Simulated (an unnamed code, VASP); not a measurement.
## TiAl3N4 in VASP and in the unnamed code

```xyz
8
Lattice="-2.0692 2.0692 4.1346 2.0692 -2.0692 4.1346 2.0692 2.0692 -4.1346" Properties=species:S:1:pos:R:3 pbc="T T T"
Ti    0.0000    0.0000    4.1346
Al    0.0000    0.0000    0.0000
Al    0.0000    2.0692    2.0673
Al    2.0692    0.0000    2.0673
N     0.0000    0.0000    6.2801
N     0.0000    0.0000    1.9891
N     0.0000    2.0692    0.0000
N     2.0692    0.0000    0.0000
```

Alike in both runs: functional PBE; k mesh 6 × 6 × 6; occupations gaussian, width 0.1 eV; collinear spin.

The unnamed code relaxed the structure, and its values are those at the end. VASP's run is a single point on that final structure, the one shown.

```csv
,VASP,unnamed code
version,VASP 6.6.1,unnamed code
potentials or method,"VASP PAW PBE potentials, release 64 (Ti_sv, Al, N), cutoff 600 eV","scalar-relativistic, plane waves, PAW"
valence electrons in the cell,41,41
```

```csv
,VASP,unnamed code,unnamed code less VASP
gap on the k mesh at the Fermi level (eV),none,none,-
pressure (GPa),-0.2,0.0,+0.19
rms of the force components (eV/Å),0.005,0.000,-0.0052
net moment per atom (μB),0.06,0.06,0.000
size of the moment on the site where the two differ most (μB),0.34,0.26,-0.075
```

Site moments also hang on the region over which each program counts them. A gap of «none» marks a metal or a gap that the smearing closes. The functional is the same, so the differences come from potentials, cutoffs and numerics.

Time and hardware:

- unnamed code: 6.1 min of wall time on 1 thread of an Intel Xeon at 2.5 GHz (Skylake/Cascade Lake), started by `dft run input.yaml --threads 1 --pin off --max-ram 2560MiB --backend cpu --events-out ev --progress --plain --runs-dir out`.

Each time is that of a single run on a shared host, so it is rough. The unnamed code's time covers its whole relaxation, of 9 steps. The unnamed code was a development build.
